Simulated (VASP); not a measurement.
Here is a VASP 6.6.1 calculation.

POSCAR

```
BaTiO3
1.0
    3.9951440239      0.0000000000      0.0000000000
    0.0000000000      2.8424767275      2.8480072467
    0.0000000000     -2.8424767275      2.8480072467
Ba Ti O
1 1 3
Direct
    0.0000000000      0.0570745066      0.0570745066
    0.5000000000      0.5135753574      0.5135753574
    0.0000000000      0.4947134011      0.4947134011
    0.5000000000      0.4954342955      0.9880908446
    0.5000000000      0.9880908446      0.4954342955
```

INCAR.step1

```
SYSTEM = BaTiO3
PREC = Accurate
ENCUT = 520
ISMEAR = 0
SIGMA = 0.05
LREAL = .False.
LASPH = .True.
NELM = 150
LMAXMIX = 4
LDAU = .True.
LDAUTYPE = 2
LDAUL = -1 2 -1
LDAUU = 0 4 0
LDAUJ = 0 0 0
NBANDS = 28
GGA = PE
ALGO = Normal
EDIFF = 1E-4
LWAVE = .True.
LCHARG = .False.
```

File INCAR.step2:

```
SYSTEM = BaTiO3
PREC = Accurate
ENCUT = 520
EDIFF = 1E-7
ISMEAR = 0
SIGMA = 0.05
LREAL = .False.
LASPH = .True.
NELM = 150
ALGO = Normal
ISIF = 2
LWAVE = .False.
LCHARG = .True.
LMAXMIX = 4
LDAU = .True.
LDAUTYPE = 2
LDAUL = -1 2 -1
LDAUU = 0 4 0
LDAUJ = 0 0 0
LDAUPRINT = 1
METAGGA = R2SCAN
LMIXTAU = .True.
LELF = .True.
LVHAR = .True.
NBANDS = 28
ISTART = 1
```

The input KPOINTS:

```
regular mesh
0
Gamma
  6 6 6
  0 0 0
```

Potentials or basis: VASP PAW PBE potentials, release 64 (Ba_sv, Ti_sv, O).

Launch:

```console
$ cat potpaw_PBE.64/Ba_sv/POTCAR potpaw_PBE.64/Ti_sv/POTCAR potpaw_PBE.64/O/POTCAR > POTCAR
$ cp INCAR.step1 INCAR
$ mpirun -np 1 vasp_std > vasp.out
$ cp INCAR.step2 INCAR
$ mpirun -np 1 vasp_std > vasp.out
```

Q: What does it give for the band gap on the k mesh?

A: 2.89 eV (least direct gap 3.22 eV).

Q: Predict the largest force.

A: 2.627 eV/Å.

Q: Predict the pressure.

A: 7.3 GPa.

Eigenvalues of the final occupation matrices:
```tsv
site	spin	trace	eigenvalues
site 2 d	1	0.77	0.10 0.10 0.10 0.23 0.24
site 2 d	2	0.77	0.10 0.10 0.10 0.23 0.24
```

Caveat: the cell differs from its parent crystal (all Ba atoms moved +0.300 Å, as atom 1 along Cartesian [0 0 1]); the stress differs along the axes, from 4 to 10 GPa; the PAW data sets were made with another functional, which shifts forces and pressure a little; spin-orbit coupling is left out, which moves the levels of the heavy elements. A k mesh can miss the band edges.

Time and hardware: the r2SCAN+U single point behind this (5 atoms in its input) took 5.8 min of wall time on one MPI rank of AMD EPYC 9755. The host was shared with other jobs.
